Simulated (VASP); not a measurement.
Sc3AlP:

```
Sc Al P
1.0
     4.86091    0.02366    0.01167
     0.02366    4.81198    0.00723
     0.02335    0.01446    9.78554
Sc Al P
6 2 2
Direct
  0.50078 0.01696 0.99135
  0.48652 0.97499 0.49944
  0.98665 0.48131 0.98726
  0.04367 0.50276 0.49586
  0.98753 0.98656 0.26218
  0.99244 0.02072 0.76129
  0.49344 0.51661 0.24089
  0.51540 0.52011 0.76424
  0.00483 0.99025 0.99934
  0.98874 0.98972 0.49814
```

```yaml
Program: VASP 6.6.1
Task: relaxation of cell and atoms
Functional: PBE
Potentials_or_basis: VASP PAW PBE potentials, release 64 (Sc_sv, Al, P)
Cutoff: 600 eV
k_mesh: 4 × 4 × 2
Occupations: gaussian, width 0.2 eV
Spin: no spin polarisation
```

At the start: pressure 1.4 GPa; volume 22.89 Å³/atom.

Problem. How do energy, volume and symmetry change on relaxing?

Solution. Over 21 steps the energy falls by 60.1 meV/atom and the volume is 23.02 Å³/atom (+0.6 %); space group P1 (No. 1, to 0.1 Å) before, Pm-3m (No. 221, to 0.1 Å).

The path:
```tsv
step	energy change (eV)	largest force (eV/Å)	pressure (GPa)	volume (Å³)
1	0.0000	2.6538	1.38	228.88
2	-0.2566	1.7262	-1.19	235.45
3	-0.4185	0.4367	-0.62	232.86
4	-0.4610	0.3860	0.11	230.33
5	-0.4706	0.4315	0.71	228.44
6	-0.5010	0.3054	0.62	228.61
7	-0.5538	0.4326	0.40	229.13
8	-0.5591	0.6160	0.32	229.34
9	-0.5874	0.1868	-0.10	230.49
10	-0.5898	0.1001	-0.24	230.94
11	-0.5923	0.0769	-0.04	230.26
12	-0.5933	0.0958	0.19	229.54
13	-0.5954	0.0610	0.13	229.70
14	-0.5963	0.1018	0.07	229.89
15	-0.5979	0.0459	-0.08	230.36
16	-0.5981	0.0466	-0.15	230.57
17	-0.5995	0.0454	-0.01	230.09
18	-0.5998	0.0573	0.11	229.73
19	-0.6005	0.0410	0.02	230.01
20	-0.6005	0.0405	0.01	230.01
21	-0.6007	0.0216	-0.04	230.19
```

Final structure:
```
Sc Al P
1.0
     4.86458    0.00153   -0.00097
     0.00126    4.86469    0.00125
    -0.00159    0.00282    9.72726
Sc Al P
6 2 2
Direct
  0.49877 0.99975 0.99986
  0.50073 0.99816 0.49958
  0.00052 0.50116 0.99968
  0.00043 0.49894 0.49934
  0.00055 0.99954 0.25014
  0.00031 0.99834 0.75002
  0.50003 0.50165 0.25095
  0.49929 0.50215 0.75005
  0.99861 0.00129 0.00019
  0.00076 0.99901 0.50017
```

The PBE cell relaxation behind this (10 atoms in its input) needed 87 min (wall time) on one MPI rank of AMD EPYC 7R13 (Zen 3). Launch command: `mpirun -np 1 vasp_std > vasp.out`. The host was shared with other jobs, which can slow a run.
